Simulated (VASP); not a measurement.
# Hf2TaN3 (P4mm) in VASP: further runs, part 2 of 2

VASP 6.6.1. The steps go on from the part before.

### Step 3. Single point, PBE, collinear spin

This run uses another cell than the first one, of 14.41 Å³/atom.

Input file INCAR:

```
ALGO     = Normal         # electronic algorithm
EDIFF    = 1E-6           # SCF threshold, eV
ENCUT    = 600            # plane-wave cutoff, eV
GGA      = PE             # functional
GGA_COMPAT= F            
ISIF     = 2              # what is computed and relaxed
ISMEAR   = 0              # smearing method
ISPIN    = 2              # spin polarisation
LASPH    = T              # aspherical terms in the spheres
LCHARG   = F              # write CHGCAR
LMAXMIX  = 4              # l up to which the mixer works
LORBIT   = 11             # projections on sites
LREAL    = F              # projectors in reciprocal space
LWAVE    = F              # write WAVECAR
MAGMOM   = 0 0 1 0 0 0    # initial moments
NBANDS   = 36             # bands
NELM     = 200            # most SCF steps
PREC     = Accurate       # precision mode
SIGMA    = 0.1            # smearing width, eV
```

Input file KPOINTS:

```
k-points
0
Gamma
  6 6 2
```

Input file POSCAR:

```
Hf2TaN3
1.0
    3.2853603600      0.0000000000      0.0000000000
    0.0000000000      3.2853603600      0.0000000000
    0.0000000000      0.0000000000      8.0086993900
Hf Ta N
2 1 3
Direct
    0.0000000000      0.0000000000      0.0094770000
    0.5000000000      0.5000000000      0.4938240100
    0.5000000000      0.5000000000      0.1658110000
    0.0000000000      0.0000000000      0.6709480300
    0.0000000000      0.0000000000      0.3257620000
    0.5000000000      0.5000000000      0.8341779700
```

Potentials or basis: VASP PAW PBE potentials, release 64 (Hf_pv, Ta_pv, N).

Command:

```bash
$ cat potpaw_PBE.64/Hf_pv/POTCAR potpaw_PBE.64/Ta_pv/POTCAR potpaw_PBE.64/N/POTCAR > POTCAR
$ mpirun -np 1 vasp_std > vasp.out
```

OUTCAR:

```text
EDIFF = 1E-6
   ENCUT = 600
   GGA = PE
   ISIF = 2
   ISMEAR = 0
   ISPIN = 2
   LASPH = T
   LORBIT = 11
   LREAL = F
   NELM = 200
   PREC = Accurate

 ion  position               nearest neighbor table
   1  0.000  0.000  0.009-   5 2.53   3 2.64   3 2.64   3 2.64   3 2.64   4 2.71   6 2.71   6 2.71
                             6 2.71   6 2.71
   2  0.500  0.500  0.494-   3 2.63   5 2.68   5 2.68   5 2.68   5 2.68   4 2.72   4 2.72   4 2.72
                             4 2.72   6 2.73
   3  0.500  0.500  0.166-   2 2.63   1 2.64   1 2.64   1 2.64   1 2.64   5 2.65   5 2.65   5 2.65
                             5 2.65   6 2.66
   4  0.000  0.000  0.671-   1 2.71   2 2.72   2 2.72   2 2.72   2 2.72
[... 1762 lines left out ...]
      0.00000      0.00000      0.07590        -0.000000     -0.000000     -9.543773
      1.64268      1.64268      3.95489        -0.000000      0.000000      6.673670
      1.64268      1.64268      1.32793        -0.000000      0.000000      3.373047
      0.00000      0.00000      5.37342        -0.000000     -0.000000     -2.792655
      0.00000      0.00000      2.60893        -0.000000     -0.000000     -1.112364
      1.64268      1.64268      6.68068         0.000000      0.000000      3.402075
 -----------------------------------------------------------------------------------
    total drift:                                0.000000      0.000000      0.000128

  FREE ENERGIE OF THE ION-ELECTRON SYSTEM (eV)
  ---------------------------------------------------
  free  energy   TOTEN  =       -50.6800655295 eV

  energy  without entropy=      -50.6569943192  energy(sigma->0) =      -50.66852992

 total charge

# of ion       s       p       d       tot
------------------------------------------
    1        0.371   6.509   1.766   8.646
    2        0.277   6.279   1.438   7.994
    3        0.388   6.146   2.540   9.075
    4        1.313   2.063   0.000   3.376
    5        1.272   2.196   0.000   3.468
    6        1.336   2.018   0.000   3.355
--------------------------------------------------
tot          4.958  25.212   5.744  35.914

 magnetization (x)

# of ion       s       p       d       tot
------------------------------------------
    1       -0.000  -0.000  -0.000  -0.000
    2        0.000   0.000   0.000   0.000
    3       -0.000  -0.000  -0.000  -0.000
    4       -0.000  -0.001   0.000  -0.001
    5       -0.000  -0.000   0.000  -0.000
    6       -0.000  -0.000   0.000  -0.000
--------------------------------------------------
tot         -0.000  -0.001  -0.000  -0.002
```

OSZICAR:

```text
N       E                     dE             d eps       ncg     rms          rms(c)
DAV:   1     0.296567756386E+03    0.29657E+03   -0.25881E+04  2880   0.138E+03
DAV:   2    -0.368025989130E+02   -0.33337E+03   -0.31279E+03  3336   0.372E+02
DAV:   3    -0.571530392283E+02   -0.20350E+02   -0.19528E+02  3732   0.791E+01
DAV:   4    -0.575341052627E+02   -0.38107E+00   -0.37868E+00  3552   0.108E+01
DAV:   5    -0.575413349095E+02   -0.72296E-02   -0.72229E-02  3612   0.131E+00    0.599E+01
DAV:   6    -0.666895353270E+02   -0.91482E+01   -0.11329E+02  3968   0.330E+01    0.574E+01
DAV:   7    -0.514117732427E+02    0.15278E+02   -0.41431E+01  3864   0.224E+01    0.348E+01
DAV:   8    -0.513033115938E+02    0.10846E+00   -0.88156E+00  3648   0.147E+01    0.170E+01
DAV:   9    -0.508976747815E+02    0.40564E+00   -0.31101E+00  3744   0.862E+00    0.455E+00
DAV:  10    -0.507184191937E+02    0.17926E+00   -0.94713E-01  3864   0.389E+00    0.292E+00
DAV:  11    -0.506866748317E+02    0.31744E-01   -0.18445E-01  3880   0.164E+00    0.225E+00
DAV:  12    -0.506830034284E+02    0.36714E-02   -0.43685E-02  3596   0.106E+00    0.144E+00
DAV:  13    -0.506800839416E+02    0.29195E-02   -0.88968E-03  3632   0.543E-01    0.192E-01
DAV:  14    -0.506800911342E+02   -0.71926E-05   -0.93159E-04  3320   0.137E-01    0.130E-01
DAV:  15    -0.506800737943E+02    0.17340E-04   -0.12008E-04  3604   0.554E-02    0.545E-02
DAV:  16    -0.506800676730E+02    0.61213E-05   -0.19850E-05  3368   0.231E-02    0.345E-02
DAV:  17    -0.506800656294E+02    0.20436E-05   -0.59121E-06  3484   0.137E-02    0.832E-03
DAV:  18    -0.506800655295E+02    0.99937E-07   -0.19385E-06  2372   0.634E-03
   1 F= -.50680066E+02 E0= -.50668530E+02  d E =-.230712E-01  mag=    -0.0023
```

stdout:

```text
POSCAR found type information on POSCAR HfTaN
 POSCAR found :  3 types and       6 ions
 scaLAPACK will be used
 LDA part: xc-table for (Slater+PW92), standard interpolation
 POSCAR, INCAR and KPOINTS ok, starting setup
 FFT: planning ... GRIDC
 FFT: planning ... GRID_SOFT
 FFT: planning ... GRID
 WAVECAR not read
 entering main loop
```

Wall time 4.9 min (1 thread of Oxide Virtual Turin-like, shared host); peak memory 0.3 GiB.

Results:

```yaml
Free_energy: -50.6801 eV
Pressure: -12.2 GPa
Largest_force: 9.544 eV/Å
Band_gap_on_the_k_mesh: zero (filled and empty bands overlap)
Net_moment: 0.00 μB per cell
Valence_electrons_inside_the_program's_atomic_spheres: Hf 8.65, 7.99; Ta 9.07; N 3.38, 3.47, 3.35
```

Forces on the atoms (eV/Å):
```
Hf   0.000  0.000 -9.544
Hf   0.000  0.000  6.674
Ta   0.000  0.000  3.373
N    0.000  0.000 -2.793
N    0.000  0.000 -1.112
N    0.000  0.000  3.402
```

Caveat: the k points lie up to 0.39 Å⁻¹ apart, too coarse for converged energies and pressures of a metal; spin-orbit coupling is left out, which moves the levels of the heavy elements; forces of over 1 eV/Å act on the atoms, so gaps and moduli don't describe the material at rest.

### Step 4. Single point, PBE

Input file INCAR:

```
SYSTEM = Hf2TaN3
PREC = Accurate
ENCUT = 600
EDIFF = 1E-6
ISMEAR = 0
SIGMA = 0.2
LREAL = .FALSE.
LASPH = .TRUE.
NELM = 120
ALGO = Normal
ISIF = 2
LWAVE = .FALSE.
LCHARG = .FALSE.
GGA = PE
NBANDS = 58
GGA_COMPAT = .FALSE.
```

Input file KPOINTS:

```
Automatic mesh
0
G
  8 4 4
  0 0 0
```

Input file POSCAR:

```
Hf2TaN3
1.0
    3.0940570545      0.0000000000      0.0000000000
    0.0000000000      6.1881141090      0.0000000000
    0.0000000000      0.0000000000      8.0150518866
Hf Ta N
4 2 6
Direct
    1.0000000000      0.0000000000      0.9245456155
    0.0000000000      0.5000000000      0.9245456155
    0.5000000000      0.2500000000      0.6080655674
    0.5000000000      0.7500000000      0.6080655674
    0.5000000000      0.2500000000      0.2149121271
    0.5000000000      0.7500000000      0.2149121271
    0.0000000000      0.5000000000      0.6376042003
    0.0000000000      1.0000000000      0.6376042003
    1.0000000000      0.5000000000      0.2137542138
    1.0000000000      0.0000000000      0.2137542138
    0.5000000000      0.2500000000      0.9011182858
    0.5000000000      0.7500000000      0.9011182858
```

Command:

```bash
$ cat potpaw_PBE.64/Hf_pv/POTCAR potpaw_PBE.64/Ta_pv/POTCAR potpaw_PBE.64/N/POTCAR > POTCAR
$ mpirun -np 1 vasp_std > vasp.out
```

Run time: 19 min. Hardware: 1 thread of Oxide Virtual Turin-like, shared host; peak memory 0.52 GiB.

It converged, with:

```yaml
Free_energy: -128.4624 eV
Pressure: -1.3 GPa
Largest_force: 0.102 eV/Å
Band_gap_on_the_k_mesh: zero (bands 46 and 47 overlap by 2.10 eV)
```

Forces on the atoms (eV/Å):
```
Hf   0.000  0.000  0.016
Hf   0.000  0.000  0.016
Hf   0.000  0.000  0.102
Hf   0.000  0.000  0.102
Ta   0.000  0.000 -0.083
Ta   0.000  0.000 -0.083
N    0.000  0.000 -0.001
N    0.000  0.000 -0.001
N    0.000  0.000 -0.007
N    0.000  0.000 -0.007
N    0.000  0.000 -0.027
N    0.000  0.000 -0.027
```

Stress tensor (GPa, compression positive):
```
-1.36  0.00  0.00
 0.00 -1.36  0.00
 0.00  0.00 -1.19
```

Levels at points of the mesh, in eV from the Fermi level:
```tsv
k point	band 44	band 45	band 46	band 47	band 48	band 49
(0.00, 0.00, 0.00)	-2.28	-2.15	-1.43	-0.95	0.80	0.80
(0.50, 0.00, 0.00)	-1.95	-0.95	-0.01	-0.01	0.07	1.68
(0.00, 0.50, 0.00)	-1.66	-0.63	-0.63	0.51	0.51	0.74
(0.50, 0.50, 0.00)	-0.94	-0.53	-0.53	-0.22	-0.22	0.79
(0.00, 0.00, 0.50)	-2.33	-1.29	-0.37	0.01	0.57	0.57
(0.50, 0.00, 0.50)	-2.42	-0.37	1.16	1.16	1.27	1.63
(0.00, 0.50, 0.50)	-0.68	-0.52	-0.52	0.44	0.44	0.90
(0.50, 0.50, 0.50)	-1.63	-0.45	-0.45	0.83	0.83	1.94
```

Caveat: spin-orbit coupling is left out, which moves the levels of the heavy elements.

### Step 5. Overview

```tsv
spin	cell	k mesh	smearing	gap on the mesh (eV)	pressure (GPa)	moment (μB)	largest force (eV/Å)
collinear	a = 3.105, b = 3.105, c = 7.924 Å, 6 atoms, atomic positions A	6 × 6 × 2	gaussian 0.1 eV	none	-1.6	0.00	0.06
collinear	a = 3.285, b = 3.285, c = 8.009 Å, 6 atoms, atomic positions B	6 × 6 × 2	gaussian 0.1 eV	none	-12.2	0.00	9.54
off	a = 3.094, b = 6.188, c = 8.015 Å, 12 atoms, atomic positions C	8 × 4 × 4	gaussian 0.2 eV	none	-1.3	-	0.10
```

Alike in all rows: task single point; level PBE; potentials or basis VASP PAW PBE potentials, release 64 (Hf_pv, Ta_pv, N); cutoff (eV) 600.

Caveats: some runs use coarse meshes; spin-orbit coupling is left out, which moves the levels of the heavy elements; forces of over 1 eV/Å act on the atoms, so gaps and moduli don't describe the material at rest (at least some runs).

Total energies depend on the potentials used, so only differences within one code and one set of settings carry meaning.
